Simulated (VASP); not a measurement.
# Mg2NCl (R-3m) in VASP: a series of runs

Mg2NCl is run at these levels: PBEsol; tasks: single point.

Program: VASP 6.6.1. These are calculated values, not measurements. Logs are shortened: lines on timing, memory, paths and dates and some standing lists are left out, and cuts for length are marked.

## Step 1: The cell of the first run

It takes space group R-3m (No. 166, trigonal). The conventional cell has a = 3.056 Å, b = 3.056 Å, c = 18.009 Å, α = 90.00°, β = 90.00°, γ = 120.00°. Mg (site symmetry 3m) has 3 N at 2.03 Å and 3 Cl at 2.66 Å and 3 Mg at 2.68 Å within 2.7 Å. N (site symmetry -3m) has 6 Mg at 2.03 Å within 2.7 Å. Cl (site symmetry -3m) has 6 Mg at 2.66 Å and 6 Cl at 3.06 Å and 6 N at 3.48 Å within 3.5 Å.

## Step 2: Single point, PBEsol (strain -0.080 along x and y, +0.000 along z)

Contents of INCAR:

```
ALGO = Normal
EDIFF = 1E-6
ENCUT = 520
GGA = PS
ISIF = 2
ISMEAR = 0
LASPH = True
LCHARG = False
LREAL = False
LWAVE = False
NBANDS = 16
NELM = 60
PREC = Accurate
SIGMA = 0.05
```

Contents of KPOINTS:

```
k-points
0
Gamma
  9 9 9
```

Contents of POSCAR:

```
Mg2NCl
1.0
    1.5278132868      0.8820834124      6.0029770000
   -1.5278132868      0.8820834124      6.0029770000
    0.0000000000     -1.7641668248      6.0029770000
Mg N Cl
2 1 1
Direct
    0.2228150000      0.2228150000      0.2228150000
    0.7771850000      0.7771850000      0.7771850000
    0.5000000000      0.5000000000      0.5000000000
    0.0000000000      0.0000000000      0.0000000000
```

Potentials or basis: VASP PAW PBE potentials, release 64 (Mg, N, Cl).

On the command line:

```sh
$ cat potpaw_PBE.64/Mg/POTCAR potpaw_PBE.64/N/POTCAR potpaw_PBE.64/Cl/POTCAR > POTCAR
$ mpirun -np 1 vasp_std > vasp.out
```

OUTCAR:

```text
EDIFF = 1E-6
   ENCUT = 520
   GGA = PS
   ISIF = 2
   ISMEAR = 0
   LASPH = True
   LREAL = False
   NELM = 60
   PREC = Accurate

 ion  position               nearest neighbor table
   1  0.223  0.223  0.223-   3 2.03   3 2.03   3 2.03   4 2.66   4 2.66   4 2.66   2 2.68   2 2.68
                             2 2.68
   2  0.777  0.777  0.777-   3 2.03   3 2.03   3 2.03   4 2.66   4 2.66   4 2.66   1 2.68   1 2.68
                             1 2.68
   3  0.500  0.500  0.500-   1 2.03   2 2.03   1 2.03   1 2.03   2 2.03   2 2.03
   4  0.000  0.000  0.000-   2 2.66   1 2.66   2 2.66   2 2.66   1 2.66   1 2.66

  LATTYP: Found a trigonal (rhomboedric) cell.
 ALAT       =     6.2568376556
 COS(alpha) =     0.8807493410

  Lattice vectors:

 A1 = (   1.5278132868,   0.8820834124,   6.0029770000)
 A2 = (  -1.5278132868,   0.8820834124,   6.0029770000)
 A3 = (   0.0000000000,  -1.7641668248,   6.0029770000)

Analysis of symmetry for initial positions (statically):
=====================================================================
 Subroutine PRICEL returns:
 Original cell was already a primitive cell.

 Routine SETGRP: Setting up the symmetry group for a
 trigonal (rhombohedral) supercell.

 Subroutine GETGRP returns: Found 12 space group operations
 (whereof 12 operations were pure point group operations)
 out of a pool of 12 trial point group operations.

The static configuration has the point symmetry D_3d.

Analysis of symmetry for dynamics (positions and initial velocities):
=====================================================================
 Subroutine PRICEL returns:
 Original cell was already a primitive cell.

 Routine SETGRP: Setting up the symmetry group for a
 trigonal (rhombohedral) supercell.

 Subroutine GETGRP returns: Found 12 space group operations
 (whereof 12 operations were pure point group operations)
 out of a pool of 12 trial point group operations.

The dynamic configuration has the point symmetry D_3d.

 Subroutine INISYM returns: Found 12 space group operations
 (whereof 12 operations are pure point group operations),
 and found     1 'primitive' translations

----------------------------------------------------------------------------------------

                                     Primitive cell

  volume of cell :      48.5398

  direct lattice vectors                    reciprocal lattice vectors
[... 93 lines left out ...]
   EDIFFG = 0.1E-04   stopping-criterion for IOM
   NSW    =      0    number of steps for IOM
   IBRION =     -1    ionic relax: 0-MD 1-quasi-New 2-CG
   NFREE  =      0    steps in history (QN), initial steepest desc. (CG)
   ISIF   =      2    stress and relaxation
   ISYM   =      2    0-nonsym 1-usesym 2-fastsym
   POTIM  = 0.5000    time-step for ionic-motion
   TEBEG  =    0.0;   TEEND  =   0.0 temperature during run
   PSTRESS=    0.0 pullay stress
   NELECT =      16.0000    total number of electrons
   NUPDOWN=      -1.0000    fix difference up-down
   EMIN   =  10.00;   EMAX   =-10.00  energy-range for DOS
   EFERMI =   0.00;   METHOD = LEGACY
   ISMEAR =     0;   SIGMA  =   0.05  broadening in eV -4-tet -1-fermi 0-gaus
   EFERMI_NEDOS =   21; number of points for ismear=-14 and -15
   IALGO  =     38    algorithm
   IMIX   =      4    mixing-type and parameters
     AMIX     =   0.40;   BMIX     =  1.00
     AMIX_MAG =   1.60;   BMIX_MAG =  1.00
  volume/ion in A,a.u.               =      12.13        81.89
  Fermi-wavevector in a.u.,A,eV,Ry     =   1.130877  2.137048 17.400270  1.278884
  Thomas-Fermi vector in A             =   2.267575
   LORBIT       =      0    0 simple, 1 ext, 2 COOP (PROOUT), +10 PAW based schemes
   GGA     = PS    functional components
   LHFCALC =     F    Hartree Fock is set to
   AEXX    =    0.0000 exact exchange contribution
   IVDW    =     0    specifies the selected vdW correction
   LEPSILON=     F    determine dielectric tensor
   LRPA    =     F    only Hartree local field effects (RPA)
 non-spin polarized calculation
 Gauss-broadening in eV      SIGMA  =   0.05
  energy-cutoff  :      520.00
  volume of cell :       48.54
 maximum number of plane-waves:      1319
   NGX = 23   NGY = 23   NGZ = 23

 number of electron      16.0000000 magnetization

 Free energy of the ion-electron system (eV)
  ---------------------------------------------------
  ext. energy  EPLUGINS =         0.00000000
  ---------------------------------------------------
  free energy    TOTEN  =       -18.42376732 eV

  energy without entropy =      -18.42376732  energy(sigma->0) =      -18.42376732

 E-fermi :   5.9096     XC(G=0): -10.8400

 val. band max:        5.6480390859   @ k =   0.0000   0.0000   0.0000
 cond. band min:       8.0745596365   @ k =   0.0000   0.0000   0.0000
 fundamental gap:      2.4265205506
 Fermi energy:         5.9095694453

 k-point     1 :       0.0000    0.0000    0.0000
  band No.  band energies     occupation
      1     -11.9638      2.00000
      2      -8.0816      2.00000
      3      -1.9784      2.00000
      4       3.6319      2.00000
      5       3.6319      2.00000
      6       3.7063      2.00000
[... 433 lines left out ...]
      3      -1.6334      2.00000
      4      -0.2750      2.00000
      5       1.8717      2.00000
      6       2.4586      2.00000
[... 8 lines left out ...]
     15      16.1815      0.00000
     16      18.3088      0.00000

 [... further k-points ...]

------------------------ aborting loop because EDIFF is reached ----------------------------------------

  FORCE on cell =-STRESS in cart. coord.  units (eV):
  Direction    XX          YY          ZZ          XY          YZ          ZX
  --------------------------------------------------------------------------------------
  -------------------------------------------------------------------------------------
  Total        7.7427250      7.7427250      1.2350437      0.0000000      0.0000000      0.0000000
  in kB      255.5680436    255.5680436     40.7657131      0.0000000      0.0000000      0.0000000
  external PRESSURE =     183.9672667 kB  Pullay stress =       0.0000000 kB

 VOLUME and BASIS-vectors are now :
 -----------------------------------------------------------------------------
  energy-cutoff  :      520.00
  volume of cell :       48.54
      direct lattice vectors                 reciprocal lattice vectors
     1.527813287  0.882083412  6.002977000     0.327265121  0.188946606  0.055528004
    -1.527813287  0.882083412  6.002977000    -0.327265121  0.188946606  0.055528004
     0.000000000 -1.764166825  6.002977000     0.000000000 -0.377893211  0.055528004

 POSITION                                       TOTAL-FORCE (eV/Angst)
 -----------------------------------------------------------------------------------
      0.00000      0.00000      4.01266         0.000000     -0.000000      0.530333
      0.00000      0.00000     13.99627         0.000000      0.000000     -0.530333
      0.00000      0.00000      9.00447         0.000000      0.000000      0.000000
      0.00000      0.00000      0.00000         0.000000      0.000000      0.000000
 -----------------------------------------------------------------------------------
    total drift:                                0.000000     -0.000000     -0.000000

  FREE ENERGIE OF THE ION-ELECTRON SYSTEM (eV)
  ---------------------------------------------------
  free  energy   TOTEN  =       -18.4237673188 eV

  energy  without entropy=      -18.4237673188  energy(sigma->0) =      -18.42376732
```

Run time: 4.4 min. Hardware: 1 thread of Intel Xeon 8481C, shared host; peak memory 0.34 GiB.

What came out:

* Free energy: -18.4238 eV
* Pressure: 18.4 GPa
* Largest force: 0.530 eV/Å
* Band gap on the k mesh: 2.43 eV

Forces in eV/Å, atoms in the order of the input:
```
Mg   0.000  0.000  0.530
Mg   0.000  0.000 -0.530
N    0.000  0.000  0.000
Cl   0.000  0.000  0.000
```

Caveat: the cell differs from its parent crystal (strain -0.080 along x and y, +0.000 along z); the stress differs along the axes, from 4 to 26 GPa; the PAW data sets were made with another functional, which shifts forces and pressure a little. A k mesh can miss the band edges.

## Step 3: Single point, PBEsol (strain -0.040 along x and y, -0.080 along z)

Contents of INCAR:

```
SYSTEM = Mg2NCl
PREC = Accurate
ENCUT = 520
EDIFF = 1E-6
ISMEAR = 0
SIGMA = 0.05
LREAL = .False.
LASPH = .True.
NELM = 100
ALGO = Normal
ISIF = 2
LWAVE = .False.
LCHARG = .False.
GGA = PS
NBANDS = 16
```

Contents of KPOINTS:

```
Automatic mesh
0
Gamma
  9 9 9
  0 0 0
```

Contents of POSCAR:

```
Mg2NCl
1.0
    1.5942399515      0.9204348651      5.5227388400
   -1.5942399515      0.9204348651      5.5227388400
    0.0000000000     -1.8408697303      5.5227388400
Mg N Cl
2 1 1
Direct
    0.2228150000      0.2228150000      0.2228150000
    0.7771850000      0.7771850000      0.7771850000
    0.5000000000      0.5000000000      0.5000000000
    0.0000000000      0.0000000000      0.0000000000
```

Potentials or basis: VASP PAW PBE potentials, release 64 (Mg, N, Cl).

On the command line:

```sh
$ cat potpaw_PBE.64/Mg/POTCAR potpaw_PBE.64/N/POTCAR potpaw_PBE.64/Cl/POTCAR > POTCAR
$ mpirun -np 1 vasp_std > vasp.out
```

Run time: 2.8 min. Hardware: 1 thread of Intel Xeon 8481C, shared host; peak memory 0.35 GiB.

Results (log left out):

| Property | Result |
| --- | --- |
| Free energy | -18.6294 eV |
| Pressure | 15.7 GPa |
| Largest force | 0.894 eV/Å |
| Band gap on the k mesh | 3.66 eV |

Forces on the atoms (eV/Å):
```
Mg   0.000  0.000  0.894
Mg   0.000  0.000 -0.894
N    0.000  0.000  0.000
Cl   0.000  0.000  0.000
```

Stress tensor (GPa, compression positive):
```
14.09  0.00  0.00
 0.00 14.09  0.00
 0.00  0.00 18.93
```

Levels at points of the mesh, in eV from the valence-band top:
| k point | band 4 | band 5 | band 6 | band 7 | band 8 | band 9 | band 10 | band 11 | band 12 | band 13 |
| --- | --- | --- | --- | --- | --- | --- | --- | --- | --- | --- |
| (0.00, 0.00, 0.00) | -2.44 | -2.44 | -0.63 | 0.00 | 0.00 | 3.66 | 5.55 | 9.43 | 9.43 | 9.89 |

Caveat: the cell differs from its parent crystal (strain -0.040 along x and y, -0.080 along z); the cell stands under pressure; the PAW data sets were made with another functional, which shifts forces and pressure a little.

## Step 4: Single point, PBEsol (strain -0.080 along x and y, -0.080 along z)

Contents of INCAR:

```
SYSTEM = Mg2NCl
ALGO = Normal
EDIFF = 1E-6
ENCUT = 520
GGA = PS
ISIF = 2
ISMEAR = 0
LASPH = .True.
LCHARG = .True.
LELF = .True.
LREAL = .False.
LVHAR = .True.
LWAVE = .False.
NBANDS = 16
NELM = 100
PREC = Accurate
SIGMA = 0.05
```

Contents of KPOINTS:

```
k-points
0
Gamma
  9 9 9
  0 0 0
```

Contents of POSCAR:

```
Mg2NCl
1.0
    1.5278132868      0.8820834124      5.5227388400
   -1.5278132868      0.8820834124      5.5227388400
    0.0000000000     -1.7641668248      5.5227388400
Mg N Cl
2 1 1
Direct
    0.2228150000      0.2228150000      0.2228150000
    0.7771850000      0.7771850000      0.7771850000
    0.5000000000      0.5000000000      0.5000000000
    0.0000000000      0.0000000000      0.0000000000
```

On the command line:

```sh
$ cat potpaw_PBE.64/Mg/POTCAR potpaw_PBE.64/N/POTCAR potpaw_PBE.64/Cl/POTCAR > POTCAR
$ mpirun -np 1 vasp_std > vasp.out
```

Wall time 2.5 min (1 thread of Intel Xeon 8481C, shared host); peak memory 0.35 GiB.

Results (log left out):

- Free energy: -18.0459 eV
- Pressure: 32.2 GPa
- Largest force: 1.407 eV/Å
- Band gap on the k mesh: 3.59 eV (least direct gap 4.08 eV)

Forces on the atoms (eV/Å):
```
Mg   0.000  0.000  1.407
Mg   0.000  0.000 -1.407
N    0.000  0.000  0.000
Cl   0.000  0.000  0.000
```

Stress tensor (GPa, compression positive):
```
34.26  0.00  0.00
 0.00 34.26  0.00
 0.00  0.00 28.08
```

Levels at points of the mesh, in eV from the valence-band top:
| k point | band 4 | band 5 | band 6 | band 7 | band 8 | band 9 | band 10 | band 11 | band 12 | band 13 |
| --- | --- | --- | --- | --- | --- | --- | --- | --- | --- | --- |
| (0.00, 0.00, 0.00) | -2.25 | -2.25 | -1.06 | 0.00 | 0.00 | 4.08 | 6.11 | 9.77 | 9.77 | 9.79 |

Caveat: the cell differs from its parent crystal (strain -0.080 along x and y, -0.080 along z); the stress differs along the axes, from 28 to 34 GPa; the PAW data sets were made with another functional, which shifts forces and pressure a little.

## Step 5: Single point, PBEsol (strain -0.080 along x and y, +0.080 along z)

Contents of INCAR:

```
SYSTEM = Mg2NCl
ALGO = Normal ; EDIFF = 1E-6
ENCUT = 520 ; GGA = PS
ISIF = 2 ; ISMEAR = 0
LASPH = .TRUE. ; LCHARG = .TRUE.
LELF = .TRUE. ; LREAL = .FALSE.
LVHAR = .TRUE. ; LWAVE = .FALSE.
NBANDS = 16 ; NELM = 100
PREC = Accurate ; SIGMA = 0.05
```

Contents of KPOINTS:

```
k-points
0
G
  9 9 9
  0 0 0
```

Contents of POSCAR:

```
Mg2NCl
1.0
    1.5278132868      0.8820834124      6.4832151600
   -1.5278132868      0.8820834124      6.4832151600
    0.0000000000     -1.7641668248      6.4832151600
Mg N Cl
2 1 1
Direct
    0.2228150000      0.2228150000      0.2228150000
    0.7771850000      0.7771850000      0.7771850000
    0.5000000000      0.5000000000      0.5000000000
    0.0000000000      0.0000000000      0.0000000000
```

On the command line:

```sh
$ cat potpaw_PBE.64/Mg/POTCAR potpaw_PBE.64/N/POTCAR potpaw_PBE.64/Cl/POTCAR > POTCAR
$ mpirun -np 1 vasp_std > vasp.out
```

Run time: 3.6 min. Hardware: 1 thread of Intel Xeon 8481C, shared host; peak memory 0.38 GiB.

The run converged. Its results:

* Free energy: -18.2944 eV
* Pressure: 9.2 GPa
* Largest force: 0.323 eV/Å
* Band gap on the k mesh: 0.92 eV

Forces in eV/Å, atoms in the order of the input:
```
Mg   0.000  0.000 -0.323
Mg   0.000  0.000  0.323
N    0.000  0.000  0.000
Cl   0.000  0.000  0.000
```

Stress tensor (GPa, compression positive):
```
 20.74   0.00   0.00
  0.00  20.74   0.00
  0.00   0.00 -13.99
```

Levels at points of the mesh, in eV from the valence-band top:
| k point | band 4 | band 5 | band 6 | band 7 | band 8 | band 9 | band 10 | band 11 | band 12 | band 13 |
| --- | --- | --- | --- | --- | --- | --- | --- | --- | --- | --- |
| (0.00, 0.00, 0.00) | -2.69 | -1.77 | -1.77 | 0.00 | 0.00 | 0.92 | 6.52 | 7.12 | 8.28 | 10.53 |

Caveat: the cell differs from its parent crystal (strain -0.080 along x and y, +0.080 along z); the stress differs along the axes, from -14 to 21 GPa; the PAW data sets were made with another functional, which shifts forces and pressure a little. A k mesh can miss the band edges.

## Step 6: Single point, PBEsol (strain +0.040 along x and y, -0.080 along z)

Contents of INCAR:

```
SYSTEM = Mg2NCl
  PREC = Accurate
  ENCUT = 520
  EDIFF = 1E-6
  ISMEAR = 0
  SIGMA = 0.05
  LREAL = .FALSE.
  LASPH = .TRUE.
  NELM = 80
  ALGO = Normal
  ISIF = 2
  LWAVE = .FALSE.
  LCHARG = .FALSE.
  GGA = PS
  NBANDS = 16
```

Contents of KPOINTS:

```
regular mesh
0
G
  9 9 9
  0 0 0
```

Contents of POSCAR:

```
Mg2NCl
1.0
    1.7270932807      0.9971377705      5.5227388400
   -1.7270932807      0.9971377705      5.5227388400
    0.0000000000     -1.9942755411      5.5227388400
Mg N Cl
2 1 1
Direct
    0.2228150000      0.2228150000      0.2228150000
    0.7771850000      0.7771850000      0.7771850000
    0.5000000000      0.5000000000      0.5000000000
    0.0000000000      0.0000000000      0.0000000000
```

Potentials or basis: VASP PAW PBE potentials, release 64 (Mg, N, Cl).

On the command line:

```sh
$ cat potpaw_PBE.64/Mg/POTCAR potpaw_PBE.64/N/POTCAR potpaw_PBE.64/Cl/POTCAR > POTCAR
$ mpirun -np 1 vasp_std > vasp.out
```

Run time: 3.2 min. Hardware: 1 thread of Intel Xeon 8481C, shared host; peak memory 0.36 GiB.

It converged, with:

```yaml
Free_energy: -18.6783 eV
Pressure: -3.4 GPa
Largest_force: 0.304 eV/Å
Band_gap_on_the_k_mesh: 2.56 eV
```

Forces on the atoms (eV/Å):
```
Mg   0.000  0.000  0.304
Mg   0.000  0.000 -0.304
N    0.000  0.000  0.000
Cl   0.000  0.000  0.000
```

Stress tensor (GPa, compression positive):
```
-9.04  0.00  0.00
 0.00 -9.04  0.00
 0.00  0.00  7.81
```

Levels at points of the mesh, in eV from the valence-band top:
```csv
k point,band 4,band 5,band 6,band 7,band 8,band 9,band 10,band 11,band 12,band 13
"(0.00, 0.00, 0.00)",-2.69,-2.69,-0.04,0.00,0.00,2.56,4.61,8.53,8.53,9.33
```

Caveat: the cell differs from its parent crystal (strain +0.040 along x and y, -0.080 along z); the stress differs along the axes, from -9 to 8 GPa; the PAW data sets were made with another functional, which shifts forces and pressure a little. A k mesh can miss the band edges.

## Step 7: The runs side by side

| cell | gap on the mesh (eV) | pressure (GPa) | largest force (eV/Å) |
| --- | --- | --- | --- |
| a = 6.257 Å, angles 28.3°, 4 atoms | 2.43 | 18.4 | 0.53 |
| a = 5.821 Å, angles 31.8°, 4 atoms | 3.66 | 15.7 | 0.89 |
| a = 5.798 Å, angles 30.6°, 4 atoms | 3.59 | 32.2 | 1.41 |
| a = 6.719 Å, angles 26.3°, 4 atoms | 0.92 | 9.2 | 0.32 |
| a = 5.872 Å, angles 34.2°, 4 atoms | 2.56 | -3.4 | 0.30 |

Alike in all rows: task single point; level PBEsol; potentials or basis VASP PAW PBE potentials, release 64 (Mg, N, Cl); no spin polarisation; k mesh 9 × 9 × 9; cutoff (eV) 520; smearing gaussian 0.05 eV.

Caveats: the PAW data sets were made with another functional, which shifts forces and pressure a little; the stress differs along the axes, from 4 to 26 GPa (at least some runs); the cell stands under pressure (at least some runs); the stress differs along the axes, from 28 to 34 GPa (at least some runs); the stress differs along the axes, from -14 to 21 GPa (at least some runs); the stress differs along the axes, from -9 to 8 GPa (at least some runs).

Absolute energies hang on the potentials; compare differences alone.
